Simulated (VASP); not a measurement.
# Br (Pm-3n) in VASP: notebook

Br is run at these levels: PBEsol; tasks: single point, relaxation of cell and atoms.

All numbers are computed with VASP 6.6.1; they aren't measurements. Logs are shortened: lines on timing, memory, paths and dates and some standing lists are left out, and cuts for length are marked.

## (1) The cell of the first run

The structure is cubic, space group Pm-3n (No. 223). Conventional cell: a = 5.762 Å, b = 5.762 Å, c = 5.762 Å, α = 90.00°, β = 90.00°, γ = 90.00°. Br (site symmetry m-3) has 12 Br at 3.22 Å within 4.2 Å. Br (site symmetry -4m2) has 14 Br at 2.88 to 3.53 Å within 3.8 Å.

## (2) Single point, PBEsol

Input file INCAR:

```
SYSTEM = Br
  PREC = Accurate
  ENCUT = 520
  EDIFF = 1E-6
  ISMEAR = 0
  SIGMA = 0.1
  LREAL = .False.
  LASPH = .True.
  NELM = 80
  ALGO = Normal
  ISIF = 2
  LWAVE = .False.
  LCHARG = .False.
  GGA = PS
  NBANDS = 38
```

Input file KPOINTS:

```
Automatic mesh
0
Gamma
  8 8 8
  0 0 0
```

Input file POSCAR:

```
Br
1.0
    5.7619493678      0.0000000000      0.0000000000
    0.0000000000      5.7619493678      0.0000000000
    0.0000000000      0.0000000000      5.7619493678
Br
8
Direct
    0.5000000000      0.5000000000      0.5000000000
    0.0000000000      0.0000000000      0.0000000000
    0.2500000000      0.0000000000      0.5000000000
    0.5000000000      0.2500000000      0.0000000000
    0.5000000000      0.7500000000      0.0000000000
    0.7500000000      0.0000000000      0.5000000000
    0.0000000000      0.5000000000      0.7500000000
    0.0000000000      0.5000000000      0.2500000000
```

Potentials or basis: VASP PAW PBE potentials, release 64 (Br).

Started as:

```bash
cat potpaw_PBE.64/Br/POTCAR > POTCAR
mpirun -np 1 vasp_std > vasp.out
```

OUTCAR:

```text
SYSTEM = Br
   PREC = Accurate
   ENCUT = 520
   EDIFF = 1E-6
   ISMEAR = 0
   LREAL = .False.
   LASPH = .True.
   NELM = 80
   ISIF = 2
   GGA = PS

 ion  position               nearest neighbor table
   1  0.500  0.500  0.500-
   2  0.000  0.000  0.000-
   3  0.250  0.000  0.500-
   4  0.500  0.250  0.000-
   5  0.500  0.750  0.000-
   6  0.750  0.000  0.500-
   7  0.000  0.500  0.750-
   8  0.000  0.500  0.250-

  LATTYP: Found a simple cubic cell.
 ALAT       =     5.7619493678

  Lattice vectors:

 A1 = (   5.7619493678,   0.0000000000,   0.0000000000)
 A2 = (   0.0000000000,   5.7619493678,   0.0000000000)
 A3 = (   0.0000000000,   0.0000000000,   5.7619493678)

Analysis of symmetry for initial positions (statically):
=====================================================================
 Subroutine PRICEL returns:
 Original cell was already a primitive cell.

 Routine SETGRP: Setting up the symmetry group for a
 simple cubic supercell.

 Subroutine GETGRP returns: Found 48 space group operations
 (whereof 24 operations were pure point group operations)
 out of a pool of 48 trial point group operations.

The static configuration has the point symmetry T_h .
 The point group associated with its full space group is O_h .

Analysis of symmetry for dynamics (positions and initial velocities):
=====================================================================
 Subroutine PRICEL returns:
 Original cell was already a primitive cell.

 Routine SETGRP: Setting up the symmetry group for a
 simple cubic supercell.

 Subroutine GETGRP returns: Found 48 space group operations
 (whereof 24 operations were pure point group operations)
 out of a pool of 48 trial point group operations.

The dynamic configuration has the point symmetry T_h .
 The point group associated with its full space group is O_h .

 Subroutine INISYM returns: Found 48 space group operations
 (whereof 24 operations are pure point group operations),
 and found     1 'primitive' translations

----------------------------------------------------------------------------------------

                                     Primitive cell

  volume of cell :     191.2971

  direct lattice vectors                    reciprocal lattice vectors
     5.761949368  0.000000000  0.000000000     0.173552375  0.000000000  0.000000000
     0.000000000  5.761949368  0.000000000     0.000000000  0.173552375  0.000000000
     0.000000000  0.000000000  5.761949368     0.000000000  0.000000000  0.173552375

  length of vectors
     5.761949368  5.761949368  5.761949368     0.173552375  0.173552375  0.173552375

  position of ions in fractional coordinates (direct lattice)
     0.500000000  0.500000000  0.500000000
     0.000000000  0.000000000  0.000000000
     0.250000000  0.000000000  0.500000000
     0.500000000  0.250000000  0.000000000
     0.500000000  0.750000000  0.000000000
     0.750000000  0.000000000  0.500000000
     0.000000000  0.500000000  0.750000000
     0.000000000  0.500000000  0.250000000

  ion indices of the primitive-cell ions
   primitive index   ion index
                 1           1
                 2           2
                 3           3
                 4           4
                 5           5
                 6           6
                 7           7
                 8           8

----------------------------------------------------------------------------------------

 KPOINTS: Automatic mesh

Automatic generation of k-mesh.
 Grid dimensions read from file:
 generate k-points for:    8    8    8

 Generating k-lattice:

  Cartesian coordinates                     Fractional coordinates (reciprocal lattice)
     0.021694047  0.000000000  0.000000000     0.125000000  0.000000000  0.000000000
     0.000000000  0.021694047  0.000000000     0.000000000  0.125000000  0.000000000
     0.000000000  0.000000000  0.021694047     0.000000000  0.000000000  0.125000000

  Length of vectors
     0.021694047  0.021694047  0.021694047

  Shift w.r.t. Gamma in fractional coordinates (k-lattice)
     0.000000000  0.000000000  0.000000000

 Subroutine IBZKPT returns following result:
 ===========================================

 Found     35 irreducible k-points:

 Following reciprocal coordinates:
            Coordinates               Weight
  0.000000  0.000000  0.000000      1.000000
  0.125000  0.000000  0.000000      6.000000
  0.250000  0.000000  0.000000      6.000000
  0.375000  0.000000  0.000000      6.000000
  0.500000  0.000000  0.000000      3.000000
  0.125000  0.125000  0.000000     12.000000
[... 16 lines left out ...]
  0.375000  0.375000  0.125000     24.000000
  0.500000  0.375000  0.125000     24.000000
 [... further k-points ...]
   k-points           NKPTS =     35   k-points in BZ     NKDIM =     35   number of bands    NBANDS=     38
   number of dos      NEDOS =    301   number of ions     NIONS =      8
   total plane-waves  NPLWV = 110592
   dimension x,y,z NGX =    48 NGY =   48 NGZ =   48
   dimension x,y,z NGXF=    96 NGYF=   96 NGZF=   96
   ions per type =               8
   NGX,Y,Z   is equivalent  to a cutoff of  13.85, 13.85, 13.85 a.u.
   NGXF,Y,Z  is equivalent  to a cutoff of  27.70, 27.70, 27.70 a.u.
 SYSTEM =  Br
   PREC   = accura    normal or accurate (medium, high low for compatibility)
   ISTART =      0    job   : 0-new  1-cont  2-samecut
   ICHARG =      2    charge: 1-file 2-atom 10-const
   ISPIN  =      1    spin polarized calculation?
   LNONCOLLINEAR =      F non collinear calculations
   LSORBIT =      F    spin-orbit coupling
   LASPH  =      T    aspherical Exc in radial PAW
   ENCUT  =  520.0 eV  38.22 Ry    6.18 a.u.  10.71 10.71 10.71*2*pi/ulx,y,z
   NELM   =     80;   NELMIN=  2; NELMDL= -5     # of ELM steps
   EDIFF  = 0.1E-05   stopping-criterion for ELM
   LREAL  =      F    real-space projection
   EDIFFG = 0.1E-04   stopping-criterion for IOM
   NSW    =      0    number of steps for IOM
   IBRION =     -1    ionic relax: 0-MD 1-quasi-New 2-CG
   NFREE  =      0    steps in history (QN), initial steepest desc. (CG)
   ISIF   =      2    stress and relaxation
   ISYM   =      2    0-nonsym 1-usesym 2-fastsym
   POTIM  = 0.5000    time-step for ionic-motion
   TEBEG  =    0.0;   TEEND  =   0.0 temperature during run
   PSTRESS=    0.0 pullay stress
   NELECT =      56.0000    total number of electrons
   NUPDOWN=      -1.0000    fix difference up-down
   EMIN   =  10.00;   EMAX   =-10.00  energy-range for DOS
   EFERMI =   0.00;   METHOD = LEGACY
   ISMEAR =     0;   SIGMA  =   0.10  broadening in eV -4-tet -1-fermi 0-gaus
   EFERMI_NEDOS =   21; number of points for ismear=-14 and -15
   IALGO  =     38    algorithm
   IMIX   =      4    mixing-type and parameters
     AMIX     =   0.40;   BMIX     =  1.00
     AMIX_MAG =   1.60;   BMIX_MAG =  1.00
  volume/ion in A,a.u.               =      23.91       161.37
  Fermi-wavevector in a.u.,A,eV,Ry     =   1.087013  2.054157 16.076607  1.181597
  Thomas-Fermi vector in A             =   2.223163
   LORBIT       =      0    0 simple, 1 ext, 2 COOP (PROOUT), +10 PAW based schemes
   GGA     = PS    functional components
   LHFCALC =     F    Hartree Fock is set to
   AEXX    =    0.0000 exact exchange contribution
   IVDW    =     0    specifies the selected vdW correction
   LEPSILON=     F    determine dielectric tensor
   LRPA    =     F    only Hartree local field effects (RPA)
 non-spin polarized calculation
 Gauss-broadening in eV      SIGMA  =   0.10
  energy-cutoff  :      520.00
  volume of cell :      191.30
 maximum number of plane-waves:      5232
 NGX is ok and might be reduce to    48

 number of electron      56.0000006 magnetization

 Free energy of the ion-electron system (eV)
  ---------------------------------------------------
  ext. energy  EPLUGINS =         0.00000000
  ---------------------------------------------------
  free energy    TOTEN  =       -10.97552765 eV

  energy without entropy =      -10.93363154  energy(sigma->0) =      -10.95457960

 E-fermi :   2.4640     XC(G=0):  -9.9588

 val. band max:        2.4638998113   @ k =   0.3750   0.3750   0.1250
 cond. band min:       2.4643420189   @ k =   0.2500   0.2500   0.1250
 fundamental gap:      0.0004422077
 Fermi energy:         2.4639595114

 k-point     1 :       0.0000    0.0000    0.0000
  band No.  band energies     occupation
      1     -13.5119      2.00000
      2     -12.1331      2.00000
      3     -12.1331      2.00000
      4     -11.8248      2.00000
      5     -11.1060      2.00000
      6     -10.9853      2.00000
[... 30 lines left out ...]
     37      11.0067      0.00000
     38      11.2836      0.00000

 k-point     2 :       0.1250    0.0000    0.0000
  band No.  band energies     occupation
      1     -13.4692      2.00000
      2     -12.1775      2.00000
      3     -12.1020      2.00000
      4     -11.8430      2.00000
      5     -11.1310      2.00000
      6     -11.0175      2.00000
[... 30 lines left out ...]
     37      11.1078      0.00000
     38      11.4315      0.00000

 k-point     3 :       0.2500    0.0000    0.0000
  band No.  band energies     occupation
      1     -13.3439      2.00000
      2     -12.3445      2.00000
      3     -12.0151      2.00000
      4     -11.8388      2.00000
      5     -11.1975      2.00000
      6     -11.1105      2.00000
[... 30 lines left out ...]
     37      11.3810      0.00000
     38      11.5604      0.00000

 k-point     4 :       0.3750    0.0000    0.0000
  band No.  band energies     occupation
      1     -13.1449      2.00000
      2     -12.6060      2.00000
      3     -11.8962      2.00000
      4     -11.8005      2.00000
      5     -11.2767      2.00000
      6     -11.2338      2.00000
[... 30 lines left out ...]
     37      11.5148      0.00000
     38      11.7266      0.00000
[... 703 lines left out ...]
      4     -11.7326      2.00000
      5     -11.6244      2.00000
      6     -11.3820      2.00000
[... 30 lines left out ...]
     37      11.1692      0.00000
     38      11.4817      0.00000

 k-point    23 :       0.3750    0.3750    0.1250
  band No.  band energies     occupation
      1     -12.7620      2.00000
      2     -12.3046      2.00000
      3     -12.2322      2.00000
      4     -11.7543      2.00000
      5     -11.6738      2.00000
      6     -11.3192      2.00000
[... 30 lines left out ...]
     37      11.4786      0.00000
     38      11.6025      0.00000

 k-point    24 :       0.5000    0.3750    0.1250
  band No.  band energies     occupation
      1     -12.5665      2.00000
      2     -12.4847      2.00000
      3     -12.1324      2.00000
      4     -11.9140      2.00000
      5     -11.5940      2.00000
      6     -11.3613      2.00000
[... 30 lines left out ...]
     37      11.4408      0.00000
     38      11.8113      0.00000

 [... further k-points ...]

------------------------ aborting loop because EDIFF is reached ----------------------------------------

  FORCE on cell =-STRESS in cart. coord.  units (eV):
  Direction    XX          YY          ZZ          XY          YZ          ZX
  --------------------------------------------------------------------------------------
  -------------------------------------------------------------------------------------
  Total        0.0480903      0.0480903      0.0480903      0.0000000      0.0000000     -0.0000000
  in kB        0.4027725      0.4027725      0.4027725      0.0000000      0.0000000     -0.0000000
  external PRESSURE =       0.4027725 kB  Pullay stress =       0.0000000 kB

 VOLUME and BASIS-vectors are now :
 -----------------------------------------------------------------------------
  energy-cutoff  :      520.00
  volume of cell :      191.30
      direct lattice vectors                 reciprocal lattice vectors
     5.761949368  0.000000000  0.000000000     0.173552375  0.000000000  0.000000000
     0.000000000  5.761949368  0.000000000     0.000000000  0.173552375  0.000000000
     0.000000000  0.000000000  5.761949368     0.000000000  0.000000000  0.173552375

 POSITION                                       TOTAL-FORCE (eV/Angst)
 -----------------------------------------------------------------------------------
      2.88097      2.88097      2.88097         0.000000      0.000000     -0.000000
      0.00000      0.00000      0.00000         0.000000      0.000000     -0.000000
      1.44049      0.00000      2.88097         0.000000     -0.000000      0.000000
      2.88097      1.44049      0.00000        -0.000000     -0.000000      0.000000
      2.88097      4.32146      0.00000         0.000000      0.000000     -0.000000
      4.32146      0.00000      2.88097        -0.000000     -0.000000     -0.000000
      0.00000      2.88097      4.32146         0.000000      0.000000      0.000000
      0.00000      2.88097      1.44049         0.000000      0.000000     -0.000000
 -----------------------------------------------------------------------------------
    total drift:                                0.000000     -0.000000      0.000000

  FREE ENERGIE OF THE ION-ELECTRON SYSTEM (eV)
  ---------------------------------------------------
  free  energy   TOTEN  =       -10.9755276541 eV

  energy  without entropy=      -10.9336315404  energy(sigma->0) =      -10.95457960
```

Wall time 2.2 min (1 thread of Intel Xeon Platinum 8488C (Sapphire Rapids), shared host); peak memory 0.41 GiB.

What came out:

* Free energy: -10.9755 eV
* Pressure: 0.0 GPa
* Band gap on the k mesh: zero (bands 28 and 29 overlap by 1.05 eV)

Caveat: the PAW data sets were made with another functional, which shifts forces and pressure a little.

(Continued in part 2 of 2.)
